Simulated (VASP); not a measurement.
A run of VASP 6.6.1 is set up as follows.

The input POSCAR:

```
SiO2
1.0
   -2.8058995024      2.8087755226      2.3452081679
    2.8058995024     -2.8087755226      2.3452081679
    2.8058995024      2.8087755226     -2.3452081679
Si O
2 4
Direct
    0.2500000000      0.2500000000      0.0000000000
    0.7500000000      0.7500000000      0.0000000000
    0.1473070228      0.8524439467      0.9997509695
    0.6473070228      0.6475560533      0.2948630761
    0.3526929772      0.3524439467      0.7051369239
    0.8526929772      0.1475560533      0.0002490305
```

File INCAR.step1:

```
PREC = Accurate ; ENCUT = 520
EDIFF = 1E-5 ; ISMEAR = 0
SIGMA = 0.01 ; LREAL = False
LASPH = True ; NELM = 120
ALGO = Normal ; ISIF = 2
LWAVE = True ; LCHARG = False
GGA = PE ; NBANDS = 25
GGA_COMPAT = False
```

File INCAR.step2:

```
PREC = Accurate ; ENCUT = 520
EDIFF = 1E-6 ; ISMEAR = 0
SIGMA = 0.01 ; LREAL = False
LASPH = True ; NELM = 120
ALGO = Normal ; ISIF = 2
LWAVE = False ; LCHARG = False
GGA = PE ; LHFCALC = True
HFSCREEN = 0.2079 ; PRECFOCK = Normal
ISTART = 1 ; NBANDS = 25
GGA_COMPAT = False
```

Contents of KPOINTS:

```
Automatic mesh
0
Gamma
  4 4 4
```

Potentials or basis: VASP PAW PBE potentials, release 64 (Si, O).

Launch:

```sh
$ cat potpaw_PBE.64/Si/POTCAR potpaw_PBE.64/O/POTCAR > POTCAR
$ cp INCAR.step1 INCAR
$ mpirun -np 1 vasp_std > vasp.out
$ cp INCAR.step2 INCAR
$ mpirun -np 1 vasp_std > vasp.out
```

**Question.** What does it give for the pressure?

**Answer.** 0.9 GPa.

**Question.** What does it give for the largest force?

**Answer.** 0.215 eV/Å.

**Question.** Predict the band gap on the k mesh.

**Answer.** 6.82 eV (least direct gap 7.37 eV).

Forces on the atoms (eV/Å):
```
Si   0.000  0.000  0.000
Si   0.000  0.000  0.000
O    0.152 -0.151  0.000
O   -0.152 -0.151  0.000
O    0.152  0.151  0.000
O   -0.152  0.151  0.000
```

Caveat: the k points lie up to 0.44 Å⁻¹ apart; the PAW data sets were made with another functional, which shifts forces and pressure a little. A k mesh can miss the band edges.

Timing: the HSE06 single point behind this (6 atoms in its input) took 61 min (wall time) on one MPI rank of Intel Xeon Platinum 8375C (Ice Lake). The host was shared with other jobs, which can slow a run.
